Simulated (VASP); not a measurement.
## Sn: electric field gradients with PBEsol

Crystal: Sn.

```
Sn
1.0
    -1.90312    1.90312    1.90312
     1.90312   -1.90312    1.90312
     1.90312    1.90312   -1.90312
Sn
1
Cartesian
  0.0000 0.0000 0.0000
```

This isn't the form of Sn at room conditions, which is tetragonal (white tin).

```json
{
  "Program": "VASP 6.6.1",
  "Task": "electric field gradients",
  "Functional": "PBEsol",
  "Potentials or basis": "VASP PAW PBE potentials, release 64 (Sn_d)",
  "Cutoff": "520 eV",
  "k mesh": "15 × 15 × 15",
  "Occupations": "fermi-dirac, width 0.03 eV",
  "Spin": "no spin polarisation",
  "Dipole correction": "no",
  "Further INCAR settings": "ALGO = Normal; EDIFF = 1e-08; NBANDS = 13"
}
```

* Pressure: -2.8 GPa
* Band gap on the k mesh: zero (bands 7 and 8 overlap by 10.24 eV)
* Largest electric field gradient by atom: zero within the noise of the run

Levels at points of the mesh, in eV from the Fermi level:
| k point | band 5 | band 6 | band 7 | band 8 | band 9 | band 10 |
| --- | --- | --- | --- | --- | --- | --- |
| (0.00, 0.00, 0.00) | -21.32 | -11.00 | 7.81 | 7.81 | 7.81 | 12.08 |

Wall time 68 s on 1 thread of AMD EPYC 7R43 64-Core Processor (Zen 3), on a shared host, peak memory 0.14 GiB.

Caveat: the PAW data sets were made with another functional, which shifts forces and pressure a little; spin-orbit coupling is left out, which moves the levels of the heavy elements.
